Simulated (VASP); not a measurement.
# BiSb (R3m) in VASP: a series of runs

BiSb is run at these levels: LDA; tasks: single point.

All numbers are computed with VASP 6.6.1; they aren't measurements. Logs are shortened: lines on timing, memory, paths and dates and some standing lists are left out, and cuts for length are marked.

## Step 1: The cell of the first run

Symmetry: R3m, No. 160, trigonal system. Conventional cell: a = 4.288 Å, b = 4.288 Å, c = 11.845 Å, α = 90.00°, β = 90.00°, γ = 120.00°. Sb (site symmetry 3m) has 6 Bi at 2.84 to 3.56 Å within 3.7 Å. Within 3.7 Å of Bi (site symmetry 3m) lie 6 Sb at 2.84 to 3.56 Å.

## Step 2: Single point, LDA

INCAR reads:

```
SYSTEM = BiSb
PREC = Accurate
ENCUT = 500
EDIFF = 1E-6
ISMEAR = 0
SIGMA = 0.03
LREAL = .FALSE.
LASPH = .TRUE.
NELM = 120
ALGO = Normal
ISIF = 2
LWAVE = .FALSE.
LCHARG = .FALSE.
GGA = CA
NBANDS = 17
GGA_COMPAT = .FALSE.
```

KPOINTS reads:

```
regular mesh
0
G
  9 9 9
  0 0 0
```

POSCAR reads:

```
BiSb
1.0
    2.1441045393      1.2378993330      3.9482970390
   -2.1441045393      1.2378993330      3.9482970390
    0.0000000000     -2.4757986659      3.9482970390
Sb Bi
1 1
Direct
    0.7857432968      0.7857432968      0.7857432968
    0.2364726165      0.2364726165      0.2364726165
```

Potentials or basis: VASP PAW LDA potentials, release 64 (Sb, Bi_d).

Command:

```
$ cat potpaw_LDA.64/Sb/POTCAR potpaw_LDA.64/Bi_d/POTCAR > POTCAR
$ mpirun -np 1 vasp_std > vasp.out
```

OUTCAR:

```text
SYSTEM = BiSb
   PREC = Accurate
   ENCUT = 500
   EDIFF = 1E-6
   ISMEAR = 0
   LREAL = .FALSE.
   LASPH = .TRUE.
   NELM = 120
   ISIF = 2
   GGA = CA

 ion  position               nearest neighbor table
   1  0.786  0.786  0.786-   2 2.84   2 2.84   2 2.84   2 3.56   2 3.56   2 3.56
   2  0.236  0.236  0.236-   1 2.84   1 2.84   1 2.84   1 3.56   1 3.56   1 3.56

  LATTYP: Found a trigonal (rhomboedric) cell.
 ALAT       =     4.6603249396
 COS(alpha) =     0.5766598000

  Lattice vectors:

 A1 = (   2.1441045393,   1.2378993330,   3.9482970390)
 A2 = (  -2.1441045393,   1.2378993330,   3.9482970390)
 A3 = (   0.0000000000,  -2.4757986659,   3.9482970390)

Analysis of symmetry for initial positions (statically):
=====================================================================
 Subroutine PRICEL returns:
 Original cell was already a primitive cell.

 Routine SETGRP: Setting up the symmetry group for a
 trigonal (rhombohedral) supercell.

 Subroutine GETGRP returns: Found  6 space group operations
 (whereof  6 operations were pure point group operations)
 out of a pool of 12 trial point group operations.

The static configuration has the point symmetry C_3v.

Analysis of symmetry for dynamics (positions and initial velocities):
=====================================================================
 Subroutine PRICEL returns:
 Original cell was already a primitive cell.

 Routine SETGRP: Setting up the symmetry group for a
 trigonal (rhombohedral) supercell.

 Subroutine GETGRP returns: Found  6 space group operations
 (whereof  6 operations were pure point group operations)
 out of a pool of 12 trial point group operations.

The dynamic configuration has the point symmetry C_3v.

 Subroutine INISYM returns: Found  6 space group operations
 (whereof  6 operations are pure point group operations),
 and found     1 'primitive' translations

----------------------------------------------------------------------------------------

                                     Primitive cell

  volume of cell :      62.8771

  direct lattice vectors                    reciprocal lattice vectors
     2.144104539  1.237899333  3.948297039     0.233197585  0.134636688  0.084424584
    -2.144104539  1.237899333  3.948297039    -0.233197585  0.134636688  0.084424584
     0.000000000 -2.475798666  3.948297039     0.000000000 -0.269273377  0.084424584

  length of vectors
     4.660324940  4.660324940  4.660324940     0.282197912  0.282197912  0.282197912

  position of ions in fractional coordinates (direct lattice)
     0.785743297  0.785743297  0.785743297
     0.236472617  0.236472617  0.236472617

  ion indices of the primitive-cell ions
   primitive index   ion index
                 1           1
                 2           2

----------------------------------------------------------------------------------------

 KPOINTS: regular mesh

Automatic generation of k-mesh.
 Grid dimensions read from file:
 generate k-points for:    9    9    9

 Generating k-lattice:

  Cartesian coordinates                     Fractional coordinates (reciprocal lattice)
     0.025910843  0.014959632  0.009380509     0.111111111  0.000000000 -0.000000000
    -0.025910843  0.014959632  0.009380509     0.000000000  0.111111111 -0.000000000
     0.000000000 -0.029919264  0.009380509     0.000000000  0.000000000  0.111111111

  Length of vectors
     0.031355324  0.031355324  0.031355324

  Shift w.r.t. Gamma in fractional coordinates (k-lattice)
     0.000000000  0.000000000  0.000000000

 Subroutine IBZKPT returns following result:
 ===========================================

 Found     85 irreducible k-points:

 Following reciprocal coordinates:
            Coordinates               Weight
  0.000000  0.000000  0.000000      1.000000
  0.111111  0.000000  0.000000      6.000000
  0.222222 -0.000000  0.000000      6.000000
  0.333333 -0.000000 -0.000000      6.000000
  0.444444 -0.000000  0.000000      6.000000
  0.111111  0.111111  0.000000      6.000000
[... 16 lines left out ...]
 -0.333333  0.333333  0.000000      6.000000
  0.444444  0.444444  0.000000      6.000000
 [... further k-points ...]
   k-points           NKPTS =     85   k-points in BZ     NKDIM =     85   number of bands    NBANDS=     17
   number of dos      NEDOS =    301   number of ions     NIONS =      2
   total plane-waves  NPLWV =  46656
   dimension x,y,z NGX =    36 NGY =   36 NGZ =   36
   dimension x,y,z NGXF=    72 NGYF=   72 NGZF=   72
   ions per type =               1   1
   NGX,Y,Z   is equivalent  to a cutoff of  12.84, 12.84, 12.84 a.u.
   NGXF,Y,Z  is equivalent  to a cutoff of  25.68, 25.68, 25.68 a.u.
 SYSTEM =  BiSb
   PREC   = accura    normal or accurate (medium, high low for compatibility)
   ISTART =      0    job   : 0-new  1-cont  2-samecut
   ICHARG =      2    charge: 1-file 2-atom 10-const
   ISPIN  =      1    spin polarized calculation?
   LNONCOLLINEAR =      F non collinear calculations
   LSORBIT =      F    spin-orbit coupling
   LASPH  =      T    aspherical Exc in radial PAW
   ENCUT  =  500.0 eV  36.75 Ry    6.06 a.u.   8.50  8.50  8.50*2*pi/ulx,y,z
   NELM   =    120;   NELMIN=  2; NELMDL= -5     # of ELM steps
   EDIFF  = 0.1E-05   stopping-criterion for ELM
   LREAL  =      F    real-space projection
   EDIFFG = 0.1E-04   stopping-criterion for IOM
   NSW    =      0    number of steps for IOM
   IBRION =     -1    ionic relax: 0-MD 1-quasi-New 2-CG
   NFREE  =      0    steps in history (QN), initial steepest desc. (CG)
   ISIF   =      2    stress and relaxation
   ISYM   =      2    0-nonsym 1-usesym 2-fastsym
   POTIM  = 0.5000    time-step for ionic-motion
   TEBEG  =    0.0;   TEEND  =   0.0 temperature during run
   PSTRESS=    0.0 pullay stress
   NELECT =      20.0000    total number of electrons
   NUPDOWN=      -1.0000    fix difference up-down
   EMIN   =  10.00;   EMAX   =-10.00  energy-range for DOS
   EFERMI =   0.00;   METHOD = LEGACY
   ISMEAR =     0;   SIGMA  =   0.03  broadening in eV -4-tet -1-fermi 0-gaus
   EFERMI_NEDOS =   21; number of points for ismear=-14 and -15
   IALGO  =     38    algorithm
   IMIX   =      4    mixing-type and parameters
     AMIX     =   0.40;   BMIX     =  1.00
     AMIX_MAG =   1.60;   BMIX_MAG =  1.00
  volume/ion in A,a.u.               =      31.44       212.16
  Fermi-wavevector in a.u.,A,eV,Ry     =   1.117517  2.111800 16.991550  1.248844
  Thomas-Fermi vector in A             =   2.254140
   LORBIT       =      0    0 simple, 1 ext, 2 COOP (PROOUT), +10 PAW based schemes
   GGA     = CA    functional components
   LHFCALC =     F    Hartree Fock is set to
   AEXX    =    0.0000 exact exchange contribution
   IVDW    =     0    specifies the selected vdW correction
   LEPSILON=     F    determine dielectric tensor
   LRPA    =     F    only Hartree local field effects (RPA)
 non-spin polarized calculation
 Gauss-broadening in eV      SIGMA  =   0.03
  energy-cutoff  :      500.00
  volume of cell :       62.88
 maximum number of plane-waves:      1614
 NGX is ok and might be reduce to    36

 number of electron      19.9999998 magnetization

 Free energy of the ion-electron system (eV)
  ---------------------------------------------------
  ext. energy  EPLUGINS =         0.00000000
  ---------------------------------------------------
  free energy    TOTEN  =        -9.20026773 eV

  energy without entropy =       -9.20026382  energy(sigma->0) =       -9.20026578

 E-fermi :   7.0574     XC(G=0):  -9.8964

 val. band max:        6.9907380062   @ k =  -0.4444   0.4444   0.3333
 cond. band min:       7.1195351488   @ k =   0.4444  -0.0000   0.0000
 fundamental gap:      0.1287971426
 Fermi energy:         7.0573537490

 k-point     1 :       0.0000    0.0000    0.0000
  band No.  band energies     occupation
      1     -15.9323      2.00000
      2     -15.9323      2.00000
      3     -15.8893      2.00000
      4     -15.8893      2.00000
      5     -15.8869      2.00000
      6      -6.4654      2.00000
[... 9 lines left out ...]
     16      13.1935      0.00000
     17      13.4019      0.00000

 k-point     2 :       0.1111    0.0000    0.0000
  band No.  band energies     occupation
      1     -15.9340      2.00000
      2     -15.9309      2.00000
      3     -15.8898      2.00000
      4     -15.8892      2.00000
      5     -15.8852      2.00000
      6      -6.3334      2.00000
[... 9 lines left out ...]
     16      12.9311      0.00000
     17      14.4560      0.00000

 k-point     3 :       0.2222   -0.0000    0.0000
  band No.  band energies     occupation
      1     -15.9385      2.00000
      2     -15.9277      2.00000
      3     -15.8909      2.00000
      4     -15.8885      2.00000
      5     -15.8809      2.00000
      6      -5.9458      2.00000
[... 9 lines left out ...]
     16      13.3839      0.00000
     17      16.3560      0.00000

 k-point     4 :       0.3333   -0.0000   -0.0000
  band No.  band energies     occupation
      1     -15.9438      2.00000
      2     -15.9250      2.00000
      3     -15.8921      2.00000
      4     -15.8869      2.00000
      5     -15.8759      2.00000
      6      -5.3411      2.00000
[... 9 lines left out ...]
     16      14.4834      0.00000
     17      17.3279      0.00000
[... 343 lines left out ...]
      1     -15.9488      2.00000
      2     -15.9234      2.00000
      3     -15.8938      2.00000
      4     -15.8839      2.00000
      5     -15.8702      2.00000
      6      -4.2970      2.00000
[... 9 lines left out ...]
     16      15.9989      0.00000
     17      17.8973      0.00000

 k-point    23 :      -0.3333    0.3333    0.0000
  band No.  band energies     occupation
      1     -15.9460      2.00000
      2     -15.9257      2.00000
      3     -15.8905      2.00000
      4     -15.8869      2.00000
      5     -15.8710      2.00000
      6      -4.1373      2.00000
[... 9 lines left out ...]
     16      15.4678      0.00000
     17      17.2737      0.00000

 k-point    24 :       0.4444    0.4444    0.0000
  band No.  band energies     occupation
      1     -15.9539      2.00000
      2     -15.9188      2.00000
      3     -15.8978      2.00000
      4     -15.8804      2.00000
      5     -15.8694      2.00000
      6      -4.5494      2.00000
[... 9 lines left out ...]
     16      16.1974      0.00000
     17      17.2595      0.00000

 [... further k-points ...]

------------------------ aborting loop because EDIFF is reached ----------------------------------------

  FORCE on cell =-STRESS in cart. coord.  units (eV):
  Direction    XX          YY          ZZ          XY          YZ          ZX
  --------------------------------------------------------------------------------------
  -------------------------------------------------------------------------------------
  Total        2.2546776      2.2546776      1.2310493      0.0000000      0.0000000      0.0000000
  in kB       57.4516738     57.4516738     31.3684942      0.0000000      0.0000000      0.0000000
  external PRESSURE =      48.7572806 kB  Pullay stress =       0.0000000 kB

 VOLUME and BASIS-vectors are now :
 -----------------------------------------------------------------------------
  energy-cutoff  :      500.00
  volume of cell :       62.88
      direct lattice vectors                 reciprocal lattice vectors
     2.144104539  1.237899333  3.948297039     0.233197585  0.134636688  0.084424584
    -2.144104539  1.237899333  3.948297039    -0.233197585  0.134636688  0.084424584
     0.000000000 -2.475798666  3.948297039     0.000000000 -0.269273377  0.084424584

 POSITION                                       TOTAL-FORCE (eV/Angst)
 -----------------------------------------------------------------------------------
      0.00000      0.00000      9.30704         0.000000     -0.000000     -1.463892
      0.00000      0.00000      2.80099         0.000000      0.000000      1.463892
 -----------------------------------------------------------------------------------
    total drift:                                0.000000      0.000000      0.000323

  FREE ENERGIE OF THE ION-ELECTRON SYSTEM (eV)
  ---------------------------------------------------
  free  energy   TOTEN  =        -9.2002677329 eV

  energy  without entropy=       -9.2002638231  energy(sigma->0) =       -9.20026578
```

Run time: 46 s. Hardware: 1 thread of Intel Xeon 8481C, shared host; peak memory 0.23 GiB.

What came out:

```
Free energy            : -9.2003 eV
Pressure               : 4.9 GPa
Largest force          : 1.464 eV/Å
Band gap on the k mesh : 0.13 eV (least direct gap 0.56 eV)
```

Forces on the atoms (eV/Å):
```
Sb   0.000  0.000 -1.464
Bi   0.000  0.000  1.464
```

Stress tensor (GPa, compression positive):
```
5.75 0.00 0.00
0.00 5.75 0.00
0.00 0.00 3.14
```

Caveat: the cell differs from its parent crystal (atoms shifted along a free coordinate, c/a of the conventional cell at fixed volume 2.7622); the cell stands under pressure; spin-orbit coupling is left out, which moves the levels of the heavy elements; forces of over 1 eV/Å act on the atoms, so gaps and moduli don't describe the material at rest.

## Step 3: Single point, LDA (31.44 Å³/atom, c/a of the conventional cell at fixed volume 2.7622)

INCAR reads:

```
SYSTEM = BiSb
PREC = Accurate
ENCUT = 500
EDIFF = 1E-6
ISMEAR = 0
SIGMA = 0.03
LREAL = .False.
LASPH = .True.
NELM = 120
ALGO = Normal
ISIF = 2
LWAVE = .False.
LCHARG = .False.
NBANDS = 17
GGA_COMPAT = .False.
```

KPOINTS reads:

```
Automatic mesh
0
Gamma
  9 9 9
  0 0 0
```

Changes to POSCAR since step 2:

```diff
@@ -8,3 +8,3 @@
 Direct
-    0.7857432968      0.7857432968      0.7857432968
+    0.7635260335      0.7635260335      0.7635260335
     0.2364726165      0.2364726165      0.2364726165
```

Potentials or basis: VASP PAW LDA potentials, release 64 (Sb, Bi_d).

Command:

```
$ cat potpaw_LDA.64/Sb/POTCAR potpaw_LDA.64/Bi_d/POTCAR > POTCAR
$ mpirun -np 1 vasp_std > vasp.out
```

Wall time 51 s (1 thread of Intel Xeon 8481C, shared host); peak memory 0.23 GiB.

The run converged. Its results:

```yaml
Free_energy: -9.3604 eV
Pressure: 0.4 GPa
Largest_force: 0.107 eV/Å
Band_gap_on_the_k_mesh: zero (bands 10 and 11 overlap by 0.10 eV)
```

Forces on the atoms (eV/Å):
```
Sb   0.000  0.000  0.107
Bi   0.000  0.000 -0.107
```

Stress tensor (GPa, compression positive):
```
 1.36  0.00  0.00
 0.00  1.36  0.00
 0.00  0.00 -1.42
```

Levels at points of the mesh, in eV from the Fermi level:
| k point | band 8 | band 9 | band 10 | band 11 | band 12 | band 13 |
| --- | --- | --- | --- | --- | --- | --- |
| (0.00, 0.00, 0.00) | -2.27 | -1.20 | -1.20 | 2.64 | 2.98 | 2.98 |

Caveat: the cell differs from its parent crystal (c/a of the conventional cell at fixed volume 2.7622); spin-orbit coupling is left out, which moves the levels of the heavy elements.

The gap in the log of VASP goes by the Fermi energy; the results here count the filled bands.